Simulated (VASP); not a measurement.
# Co3Si8Ni (Pm-3m) in VASP: relaxation of cell and atoms with PBE

Aim: the relaxation of cell and atoms of Co3Si8Ni with PBE.

Program: VASP 6.6.1. These are calculated values, not measurements. Logs are shortened: lines on timing, memory, paths and dates and some standing lists are left out, and cuts for length are marked.

## (1) The cell of the first run

Symmetry: Pm-3m, No. 221, cubic system. The conventional cell has a = 5.371 Å, b = 5.371 Å, c = 5.371 Å, α = 90.00°, β = 90.00°, γ = 90.00°. Co (site symmetry 4/mmm) has 8 Si at 2.32 Å within 3.1 Å. Si (site symmetry 3m) has 3 Co at 2.32 Å and 1 Ni at 2.35 Å and 6 Si at 2.66 to 2.71 Å within 3.1 Å. Within 3.1 Å of Ni (site symmetry m-3m) lie 8 Si at 2.35 Å.

## (2) Relaxation of cell and atoms, PBE

The input, INCAR:

```
SYSTEM = Co3Si8Ni
  ALGO = Normal
  EDIFF = 1E-6
  EDIFFG = -0.01
  ENCUT = 600
  GGA = PE
  IBRION = 2
  ISIF = 3
  ISMEAR = 0
  LASPH = .TRUE.
  LCHARG = .FALSE.
  LREAL = .FALSE.
  LWAVE = .FALSE.
  NELM = 100
  NSW = 100
  PREC = Accurate
  SIGMA = 0.1
```

The input, KPOINTS:

```
k-points
0
G
  8 8 8
  0 0 0
```

The input, POSCAR:

```
Co3Si8Ni
1.0
    5.3705819000      0.0000000000      0.0000000000
    0.0000000000      5.3705819000      0.0000000000
    0.0000000000      0.0000000000      5.3705819000
Co Si Ni
3 8 1
Direct
    0.5000000000      0.0000000000      0.5000000000
    0.5000000000      0.5000000000      0.0000000000
    0.0000000000      0.5000000000      0.5000000000
    0.7478570000      0.2521430000      0.7478570000
    0.2521430000      0.2521430000      0.2521430000
    0.7478570000      0.7478570000      0.2521430000
    0.2521430000      0.7478570000      0.7478570000
    0.2521430000      0.7478570000      0.2521430000
    0.7478570000      0.7478570000      0.7478570000
    0.2521430000      0.2521430000      0.7478570000
    0.7478570000      0.2521430000      0.2521430000
    0.0000000000      0.0000000000      0.0000000000
```

Potentials or basis: VASP PAW PBE potentials, release 64 (Co, Si, Ni).

Launch:

```bash
> cat potpaw_PBE.64/Co/POTCAR potpaw_PBE.64/Si/POTCAR potpaw_PBE.64/Ni/POTCAR > POTCAR
> mpirun -np 1 vasp_std > vasp.out
```

OUTCAR:

```text
SYSTEM = Co3Si8Ni
   EDIFF = 1E-6
   EDIFFG = -0.01
   ENCUT = 600
   GGA = PE
   IBRION = 2
   ISIF = 3
   ISMEAR = 0
   LASPH = .TRUE.
   LREAL = .FALSE.
   NELM = 100
   NSW = 100
   PREC = Accurate

 ion  position               nearest neighbor table
   1  0.500  0.000  0.500-   4 2.32   5 2.32   6 2.32   7 2.32   8 2.32   9 2.32  10 2.32  11 2.32

   2  0.500  0.500  0.000-   4 2.32   5 2.32   6 2.32   7 2.32   8 2.32   9 2.32  10 2.32  11 2.32

   3  0.000  0.500  0.500-   4 2.32   5 2.32   6 2.32   7 2.32   8 2.32   9 2.32  10 2.32  11 2.32

   4  0.748  0.252  0.748-   1 2.32   2 2.32   3 2.32  12 2.35  10 2.66  11 2.66   9 2.66  11 2.71
                            10 2.71   9 2.71
   5  0.252  0.252  0.252-   1 2.32   2 2.32   3 2.32  12 2.35  10 2.66  11 2.66   8 2.66  10 2.71
                             8 2.71  11 2.71
   6  0.748  0.748  0.252-   1 2.32   2 2.32   3 2.32  12 2.35   9 2.66  11 2.66   8 2.66  11 2.71
                             8 2.71   9 2.71
   7  0.252  0.748  0.748-   1 2.32   2 2.32   3 2.32  12 2.35   9 2.66  10 2.66   8 2.66   8 2.71
                            10 2.71   9 2.71
   8  0.252  0.748  0.252-   1 2.32   2 2.32   3 2.32  12 2.35   6 2.66   7 2.66   5 2.66   5 2.71
                             7 2.71   6 2.71
   9  0.748  0.748  0.748-   1 2.32   2 2.32   3 2.32  12 2.35   6 2.66   7 2.66   4 2.66   4 2.71
                             6 2.71   7 2.71
  10  0.252  0.252  0.748-   1 2.32   2 2.32   3 2.32  12 2.35   5 2.66   7 2.66   4 2.66   5 2.71
                             7 2.71   4 2.71
  11  0.748  0.252  0.252-   1 2.32   2 2.32   3 2.32  12 2.35   5 2.66   6 2.66   4 2.66   5 2.71
                             4 2.71   6 2.71
  12  0.000  0.000  0.000-   4 2.35   5 2.35   6 2.35   7 2.35   8 2.35   9 2.35  10 2.35  11 2.35

  LATTYP: Found a simple cubic cell.
 ALAT       =     5.3705819000

  Lattice vectors:

 A1 = (   5.3705819000,   0.0000000000,   0.0000000000)
 A2 = (   0.0000000000,   5.3705819000,   0.0000000000)
 A3 = (   0.0000000000,   0.0000000000,   5.3705819000)

Analysis of symmetry for initial positions (statically):
=====================================================================
 Subroutine PRICEL returns:
 Original cell was already a primitive cell.

 Routine SETGRP: Setting up the symmetry group for a
 simple cubic supercell.

 Subroutine GETGRP returns: Found 48 space group operations
 (whereof 48 operations were pure point group operations)
 out of a pool of 48 trial point group operations.

The static configuration has the point symmetry O_h .

Analysis of symmetry for dynamics (positions and initial velocities):
=====================================================================
 Subroutine PRICEL returns:
 Original cell was already a primitive cell.

 Routine SETGRP: Setting up the symmetry group for a
 simple cubic supercell.

 Subroutine GETGRP returns: Found 48 space group operations
 (whereof 48 operations were pure point group operations)
 out of a pool of 48 trial point group operations.

The dynamic configuration has the point symmetry O_h .

 Subroutine INISYM returns: Found 48 space group operations
 (whereof 48 operations are pure point group operations),
 and found     1 'primitive' translations

----------------------------------------------------------------------------------------

                                     Primitive cell

  volume of cell :     154.9045

  direct lattice vectors                    reciprocal lattice vectors
     5.370581900  0.000000000  0.000000000     0.186199562  0.000000000  0.000000000
     0.000000000  5.370581900  0.000000000     0.000000000  0.186199562  0.000000000
     0.000000000  0.000000000  5.370581900     0.000000000  0.000000000  0.186199562

  length of vectors
     5.370581900  5.370581900  5.370581900     0.186199562  0.186199562  0.186199562

  position of ions in fractional coordinates (direct lattice)
     0.500000000  0.000000000  0.500000000
     0.500000000  0.500000000  0.000000000
     0.000000000  0.500000000  0.500000000
     0.747857000  0.252143000  0.747857000
     0.252143000  0.252143000  0.252143000
     0.747857000  0.747857000  0.252143000
     0.252143000  0.747857000  0.747857000
     0.252143000  0.747857000  0.252143000
     0.747857000  0.747857000  0.747857000
     0.252143000  0.252143000  0.747857000
     0.747857000  0.252143000  0.252143000
     0.000000000  0.000000000  0.000000000

  ion indices of the primitive-cell ions
   primitive index   ion index
                 1           1
                 2           2
                 3           3
                 4           4
                 5           5
                 6           6
                 7           7
                 8           8
                 9           9
                10          10
                11          11
                12          12

----------------------------------------------------------------------------------------

 KPOINTS: k-points

Automatic generation of k-mesh.
 Grid dimensions read from file:
 generate k-points for:    8    8    8

 Generating k-lattice:

  Cartesian coordinates                     Fractional coordinates (reciprocal lattice)
     0.023274945  0.000000000  0.000000000     0.125000000  0.000000000  0.000000000
     0.000000000  0.023274945  0.000000000     0.000000000  0.125000000  0.000000000
     0.000000000  0.000000000  0.023274945     0.000000000  0.000000000  0.125000000

  Length of vectors
     0.023274945  0.023274945  0.023274945

  Shift w.r.t. Gamma in fractional coordinates (k-lattice)
     0.000000000  0.000000000  0.000000000

 Subroutine IBZKPT returns following result:
 ===========================================

 Found     35 irreducible k-points:

 Following reciprocal coordinates:
            Coordinates               Weight
  0.000000  0.000000  0.000000      1.000000
  0.125000  0.000000  0.000000      6.000000
  0.250000  0.000000  0.000000      6.000000
  0.375000  0.000000  0.000000      6.000000
  0.500000  0.000000  0.000000      3.000000
  0.125000  0.125000  0.000000     12.000000
[... 16 lines left out ...]
  0.375000  0.375000  0.125000     24.000000
  0.500000  0.375000  0.125000     24.000000
 [... further k-points ...]
   k-points           NKPTS =     35   k-points in BZ     NKDIM =     35   number of bands    NBANDS=     41
   number of dos      NEDOS =    301   number of ions     NIONS =     12
   total plane-waves  NPLWV = 110592
   dimension x,y,z NGX =    48 NGY =   48 NGZ =   48
   dimension x,y,z NGXF=    96 NGYF=   96 NGZF=   96
   ions per type =               3   8   1
   NGX,Y,Z   is equivalent  to a cutoff of  14.86, 14.86, 14.86 a.u.
   NGXF,Y,Z  is equivalent  to a cutoff of  29.72, 29.72, 29.72 a.u.
 SYSTEM =  Co3Si8Ni
   PREC   = accura    normal or accurate (medium, high low for compatibility)
   ISTART =      0    job   : 0-new  1-cont  2-samecut
   ICHARG =      2    charge: 1-file 2-atom 10-const
   ISPIN  =      1    spin polarized calculation?
   LNONCOLLINEAR =      F non collinear calculations
   LSORBIT =      F    spin-orbit coupling
   LASPH  =      T    aspherical Exc in radial PAW
   ENCUT  =  600.0 eV  44.10 Ry    6.64 a.u.  10.73 10.73 10.73*2*pi/ulx,y,z
   NELM   =    100;   NELMIN=  2; NELMDL= -5     # of ELM steps
   EDIFF  = 0.1E-05   stopping-criterion for ELM
   LREAL  =      F    real-space projection
   EDIFFG = -.1E-01   stopping-criterion for IOM
   NSW    =    100    number of steps for IOM
   IBRION =      2    ionic relax: 0-MD 1-quasi-New 2-CG
   NFREE  =      1    steps in history (QN), initial steepest desc. (CG)
   ISIF   =      3    stress and relaxation
   ISYM   =      2    0-nonsym 1-usesym 2-fastsym
   POTIM  = 0.5000    time-step for ionic-motion
   TEBEG  =    0.0;   TEEND  =   0.0 temperature during run
   PSTRESS=    0.0 pullay stress
   NELECT =      69.0000    total number of electrons
   NUPDOWN=      -1.0000    fix difference up-down
   EMIN   =  10.00;   EMAX   =-10.00  energy-range for DOS
   EFERMI =   0.00;   METHOD = LEGACY
   ISMEAR =     0;   SIGMA  =   0.10  broadening in eV -4-tet -1-fermi 0-gaus
   EFERMI_NEDOS =   21; number of points for ismear=-14 and -15
   IALGO  =     38    algorithm
   IMIX   =      4    mixing-type and parameters
     AMIX     =   0.40;   BMIX     =  1.00
     AMIX_MAG =   1.60;   BMIX_MAG =  1.00
  volume/ion in A,a.u.               =      12.91        87.11
  Fermi-wavevector in a.u.,A,eV,Ry     =   1.250268  2.362664 21.268227  1.563171
  Thomas-Fermi vector in A             =   2.384270
   LORBIT       =      0    0 simple, 1 ext, 2 COOP (PROOUT), +10 PAW based schemes
   GGA     = PE    functional components
   LHFCALC =     F    Hartree Fock is set to
   AEXX    =    0.0000 exact exchange contribution
   IVDW    =     0    specifies the selected vdW correction
   LEPSILON=     F    determine dielectric tensor
   LRPA    =     F    only Hartree local field effects (RPA)
 conjugate gradient relaxation of ions
 non-spin polarized calculation
 Gauss-broadening in eV      SIGMA  =   0.10
  energy-cutoff  :      600.00
  volume of cell :      154.90
 maximum number of plane-waves:      5232
 NGX is ok and might be reduce to    48
   NGX = 21   NGY = 21   NGZ = 21

--------------------------------------- Ionic step        1  -------------------------------------------

 number of electron      68.9999985 magnetization

 Free energy of the ion-electron system (eV)
  ---------------------------------------------------
  ext. energy  EPLUGINS =         0.00000000
  ---------------------------------------------------
  free energy    TOTEN  =       -75.55677895 eV

  energy without entropy =      -75.53897555  energy(sigma->0) =      -75.54787725

------------------------ aborting loop because EDIFF is reached ----------------------------------------

  FORCE on cell =-STRESS in cart. coord.  units (eV):
  Direction    XX          YY          ZZ          XY          YZ          ZX
  --------------------------------------------------------------------------------------
  -------------------------------------------------------------------------------------
  Total       -0.1413157     -0.1413157     -0.1413157     -0.0000000      0.0000000     -0.0000000
  in kB       -1.4616284     -1.4616284     -1.4616284     -0.0000000      0.0000000     -0.0000000
  external PRESSURE =      -1.4616284 kB  Pullay stress =       0.0000000 kB
[... 77 lines left out ...]
  energy  without entropy=      -75.5389939292  energy(sigma->0) =      -75.54789280

--------------------------------------- Ionic step        3  -------------------------------------------

 number of electron      68.9999985 magnetization

 Free energy of the ion-electron system (eV)
  ---------------------------------------------------
  ext. energy  EPLUGINS =         0.00000000
  ---------------------------------------------------
  free energy    TOTEN  =       -75.55684590 eV

  energy without entropy =      -75.53904612  energy(sigma->0) =      -75.54794601

 E-fermi :  10.0928     XC(G=0): -11.7054

 val. band max:       10.0898481663   @ k =   0.5000   0.2500   0.2500
 cond. band min:      10.0937701603   @ k =   0.5000   0.5000   0.1250
 fundamental gap:      0.0039219941
 Fermi energy:        10.0927677171

 k-point     1 :       0.0000    0.0000    0.0000
  band No.  band energies     occupation
      1      -3.1296      2.00000
      2       0.9198      2.00000
      3       0.9198      2.00000
      4       0.9198      2.00000
      5       2.6535      2.00000
      6       2.8363      2.00000
[... 1045 lines left out ...]
     40      12.6401      0.00000
     41      13.2962      0.00000

 [... further k-points ...]
[... 5 lines left out ...]
  --------------------------------------------------------------------------------------
  -------------------------------------------------------------------------------------
  Total        0.0207108      0.0207108      0.0207108     -0.0000000     -0.0000000     -0.0000000
  in kB        0.2144065      0.2144065      0.2144065     -0.0000000     -0.0000000     -0.0000000
  external PRESSURE =       0.2144065 kB  Pullay stress =       0.0000000 kB
[... 27 lines left out ...]
  FREE ENERGIE OF THE ION-ELECTRON SYSTEM (eV)
  ---------------------------------------------------
  free  energy   TOTEN  =       -75.5568459000 eV

  energy  without entropy=      -75.5390461163  energy(sigma->0) =      -75.54794601

 reached required accuracy - stopping structural energy minimisation
```

Wall time 6.2 min (1 thread of Intel Xeon 6975P-C (Granite Rapids), shared host); peak memory 0.5 GiB.

What came out:

```
Free energy                           : -75.5568 eV
Relaxed volume                        : 12.90 Å³/atom
Relaxed cell                          : a = 5.369 Å, b = 5.369 Å, c = 5.369 Å, α = 90.00°, β = 90.00°, γ = 90.00°
Space group after relaxing (to 0.1 Å) : Pm-3m (No. 221)
Energy gained by relaxing             : 0.0 meV/atom
Ionic steps                           : 3
Pressure after relaxing               : 0.0 GPa
Band gap on the k mesh                : zero (an odd number of electrons rules out a gap without spin polarisation)
```

Final structure:
```
CELL_PARAMETERS angstrom
5.36896 0.00000 0.00000
0.00000 5.36896 0.00000
0.00000 0.00000 5.36896
ATOMIC_POSITIONS crystal
Co 0.50000 0.00000 0.50000
Co 0.50000 0.50000 0.00000
Co 0.00000 0.50000 0.50000
Si 0.74786 0.25214 0.74786
Si 0.25214 0.25214 0.25214
Si 0.74786 0.74786 0.25214
Si 0.25214 0.74786 0.74786
Si 0.25214 0.74786 0.25214
Si 0.74786 0.74786 0.74786
Si 0.25214 0.25214 0.74786
Si 0.74786 0.25214 0.25214
Ni 0.00000 0.00000 0.00000
```

Caveat: the run has no spin polarisation. Spin polarisation is off, so any magnetic state and its effect on volume and gap are missing.
